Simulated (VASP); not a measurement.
# Cr (Im-3m) in VASP: notebook, part 2 of 2

VASP 6.6.1. Earlier steps stand in the parts before.

## (3) Single point, r2SCAN

This run uses another cell than the first one, of 11.32 Å³/atom.

Input file POSCAR:

```
Cr
1.0
   -1.4146048236      1.4146048236      1.4146048236
    1.4146048236     -1.4146048236      1.4146048236
    1.4146048236      1.4146048236     -1.4146048236
Cr
1
Direct
    0.0000000000      0.0000000000      0.0000000000
```

Input file INCAR.step1:

```
  ALGO = Normal
  EDIFF = 1E-5
  ENCUT = 550
  GGA = PE
  GGA_COMPAT = F
  ISMEAR = 0
  LASPH = T
  LCHARG = F
  LREAL = F
  LWAVE = T
  NBANDS = 12
  NELM = 120
  PREC = Accurate
  SIGMA = 0.1
```

Input file INCAR.step2:

```
  ALGO = Normal
  EDIFF = 1E-6
  ENCUT = 550
  GGA_COMPAT = F
  ISIF = 2
  ISMEAR = 0
  ISTART = 1
  LASPH = T
  LCHARG = F
  LMIXTAU = T
  LREAL = F
  LWAVE = F
  METAGGA = R2SCAN
  NBANDS = 12
  NELM = 120
  PREC = Accurate
  SIGMA = 0.1
```

Input file KPOINTS:

```
Automatic mesh
0
Gamma
  20 20 20
  0.5 0.5 0.5
```

Potentials or basis: VASP PAW PBE potentials, release 64 (Cr_pv).

The run is started by

```console
$ cat potpaw_PBE.64/Cr_pv/POTCAR > POTCAR
$ cp INCAR.step1 INCAR
$ mpirun -np 1 vasp_std > vasp.out
$ cp INCAR.step2 INCAR
$ mpirun -np 1 vasp_std > vasp.out
```

OUTCAR:

```text
EDIFF = 1E-6
   ENCUT = 550
   ISIF = 2
   ISMEAR = 0
   ISTART = 1
   LASPH = T
   LREAL = F
   METAGGA = R2SCAN
   NELM = 120
   PREC = Accurate

 ion  position               nearest neighbor table
   1  0.000  0.000  0.000-

  LATTYP: Found a body centered cubic cell.
 ALAT       =     2.8292096472

  Lattice vectors:

 A1 = (  -1.4146048236,   1.4146048236,   1.4146048236)
 A2 = (   1.4146048236,  -1.4146048236,   1.4146048236)
 A3 = (   1.4146048236,   1.4146048236,  -1.4146048236)

Analysis of symmetry for initial positions (statically):
=====================================================================
 Subroutine PRICEL returns:
 Original cell was already a primitive cell.

 Routine SETGRP: Setting up the symmetry group for a
 body centered cubic supercell.

 Subroutine GETGRP returns: Found 48 space group operations
 (whereof 48 operations were pure point group operations)
 out of a pool of 48 trial point group operations.

The static configuration has the point symmetry O_h .

Analysis of symmetry for dynamics (positions and initial velocities):
[... 156 lines left out ...]

 E-fermi :  11.2054     XC(G=0): -15.1168

 val. band max:       11.1995304597   @ k =  -0.3750   0.4750   0.2750
 cond. band min:      11.2144833589   @ k =  -0.4250   0.4750   0.0250
 fundamental gap:      0.0149528992
 Fermi energy:        11.2054148190

 k-point     1 :       0.0250    0.0250    0.0250
  band No.  band energies     occupation
      1     -33.1449      2.00000
      2     -33.1063      2.00000
      3     -33.1063      2.00000
      4       2.8865      2.00000
      5      10.1639      2.00000
      6      10.1639      2.00000
      7      10.3544      2.00000
      8      12.6062      0.00000
      9      12.6062      0.00000
     10      14.4230      0.00000
     11      34.2181      0.00000
     12      34.2181      0.00000
[... 331 lines left out ...]
 k-point    24 :       0.2750    0.1250    0.0250
  band No.  band energies     occupation
      1     -33.9112      2.00000
      2     -33.3836      2.00000
      3     -33.1635      2.00000
      4       6.7818      2.00000
      5       8.8019      2.00000
      6       9.6497      2.00000
      7      12.3569      0.00000
      8      12.9870      0.00000
      9      14.1294      0.00000
     10      14.4720      0.00000
     11      25.2487      0.00000
     12      28.7294      0.00000

 [... further k-points ...]
[... 5 lines left out ...]
  --------------------------------------------------------------------------------------
  -------------------------------------------------------------------------------------
  Total        0.0440612      0.0440612      0.0440612      0.0000000      0.0000000     -0.0000000
  in kB        6.2344965      6.2344965      6.2344965      0.0000000      0.0000000     -0.0000000
  external PRESSURE =       6.2344965 kB  Pullay stress =       0.0000000 kB

 VOLUME and BASIS-vectors are now :
 -----------------------------------------------------------------------------
  energy-cutoff  :      550.00
  volume of cell :       11.32
      direct lattice vectors                 reciprocal lattice vectors
    -1.414604824  1.414604824  1.414604824     0.000000000  0.353455602  0.353455602
     1.414604824 -1.414604824  1.414604824     0.353455602  0.000000000  0.353455602
     1.414604824  1.414604824 -1.414604824     0.353455602  0.353455602  0.000000000

 POSITION                                       TOTAL-FORCE (eV/Angst)
 -----------------------------------------------------------------------------------
      0.00000      0.00000      0.00000         0.000000     -0.000000      0.000000
 -----------------------------------------------------------------------------------
    total drift:                                0.000000     -0.000000      0.000000

  FREE ENERGIE OF THE ION-ELECTRON SYSTEM (eV)
  ---------------------------------------------------
  free  energy   TOTEN  =       -14.8067274389 eV

  energy  without entropy=      -14.8036115724  energy(sigma->0) =      -14.80516951
```

OSZICAR.step1:

```text
N       E                     dE             d eps       ncg     rms          rms(c)
DAV:   1     0.837469090031E+02    0.83747E+02   -0.72706E+03  6052   0.125E+03
DAV:   2    -0.988743410194E+01   -0.93634E+02   -0.90356E+02  6120   0.307E+02
DAV:   3    -0.111471402334E+02   -0.12597E+01   -0.12527E+01  6600   0.425E+01
DAV:   4    -0.111536359215E+02   -0.64957E-02   -0.64954E-02  6424   0.305E+00
DAV:   5    -0.111537121577E+02   -0.76236E-04   -0.76234E-04  6560   0.304E-01    0.132E+01
DAV:   6    -0.954037325267E+01    0.16133E+01   -0.42038E+00  6296   0.349E+01    0.193E+00
DAV:   7    -0.952334228536E+01    0.17031E-01   -0.46083E-02  6184   0.285E+00    0.104E+00
DAV:   8    -0.951317888730E+01    0.10163E-01   -0.25599E-03  6504   0.819E-01    0.126E-01
DAV:   9    -0.951319102856E+01   -0.12141E-04   -0.44284E-04  6088   0.331E-01    0.363E-02
DAV:  10    -0.951318175107E+01    0.92775E-05   -0.15065E-05  4804   0.703E-02
   1 F= -.95131818E+01 E0= -.95114285E+01  d E =-.350653E-02
```

It took 1.8 min on 1 thread of Intel Xeon 8481C, shared host; peak memory 0.16 GiB.

Results:

- Free energy: -14.8067 eV
- Pressure: 0.6 GPa
- Band gap on the k mesh: zero (bands 6 and 7 overlap by 3.46 eV)

Caveat: the PAW data sets were made with another functional, which shifts forces and pressure a little; the run has no spin polarisation.

## (4) Single point, r2SCAN, collinear spin, ferromagnetic start

This run uses another cell than the first one, of 11.99 Å³/atom.

Input file POSCAR:

```
Cr
1.0
   -1.4419500000      1.4419500000      1.4419500000
    1.4419500000     -1.4419500000      1.4419500000
    1.4419500000      1.4419500000     -1.4419500000
Cr
1
Direct
    0.0000000000      0.0000000000      0.0000000000
```

Input file INCAR.step1:

```
SYSTEM = Cr
ALGO = Normal ; EDIFF = 1E-5
ENCUT = 550 ; GGA = PE
GGA_COMPAT = .False. ; ISMEAR = 0
ISPIN = 2 ; LASPH = .True.
LCHARG = .False. ; LMAXMIX = 4
LREAL = .False. ; LWAVE = .True.
MAGMOM = 3 ; NBANDS = 16
NELM = 200 ; PREC = Accurate
SIGMA = 0.1
```

Input file INCAR.step2:

```
SYSTEM = Cr
ALGO = Normal ; EDIFF = 1E-6
ENCUT = 550 ; GGA_COMPAT = .False.
ISIF = 2 ; ISMEAR = 0
ISPIN = 2 ; ISTART = 1
LASPH = .True. ; LCHARG = .False.
LMAXMIX = 4 ; LMIXTAU = .True.
LORBIT = 11 ; LREAL = .False.
LWAVE = .False. ; MAGMOM = 3
METAGGA = R2SCAN ; NBANDS = 16
NELM = 200 ; PREC = Accurate
SIGMA = 0.1
```

Input file KPOINTS:

```
k-points
0
Gamma
  8 8 8
  0 0 0
```

The run is started by

```console
$ cat potpaw_PBE.64/Cr_pv/POTCAR > POTCAR
$ cp INCAR.step1 INCAR
$ mpirun -np 1 vasp_std > vasp.out
$ cp INCAR.step2 INCAR
$ mpirun -np 1 vasp_std > vasp.out
```

It took 32 s on 1 thread of Intel Xeon 8481C, shared host; peak memory 0.14 GiB.

It converged, with:

- Free energy: -14.7859 eV
- Pressure: -13.3 GPa
- Band gap on the k mesh: zero (filled and empty bands overlap)
- Net moment: 0.00 μB per cell
- Valence electrons inside the program's atomic spheres: Cr 11.21

Levels at points of the mesh, in eV from the Fermi level:
Spin up:
| k point | band 3 | band 4 | band 5 | band 6 | band 7 | band 8 | band 9 | band 10 |
| --- | --- | --- | --- | --- | --- | --- | --- | --- |
| (0.00, 0.00, 0.00) | -44.27 | -8.14 | -0.79 | -0.79 | -0.79 | 1.49 | 1.49 | 3.22 |
| (0.50, 0.00, 0.00) | -44.27 | -4.33 | -2.33 | 1.00 | 1.40 | 1.82 | 2.86 | 3.15 |
| (0.50, 0.50, 0.50) | -44.85 | -4.01 | -4.01 | 2.48 | 2.48 | 2.48 | 3.15 | 10.77 |
Spin down:
```tsv
k point	band 4	band 5	band 6	band 7	band 8	band 9
(0.00, 0.00, 0.00)	-8.14	-0.79	-0.79	-0.79	1.49	1.49
(0.50, 0.00, 0.00)	-4.33	-2.33	1.00	1.40	1.82	2.86
(0.50, 0.50, 0.50)	-4.01	-4.01	2.48	2.48	2.48	3.15
```

Caveat: the k points lie up to 0.39 Å⁻¹ apart, too coarse for converged energies and pressures of a metal; the moments typed at the start vanished in this run; the PAW data sets were made with another functional, which shifts forces and pressure a little.

The gap in the log of VASP goes by the Fermi energy; the results here count the filled bands.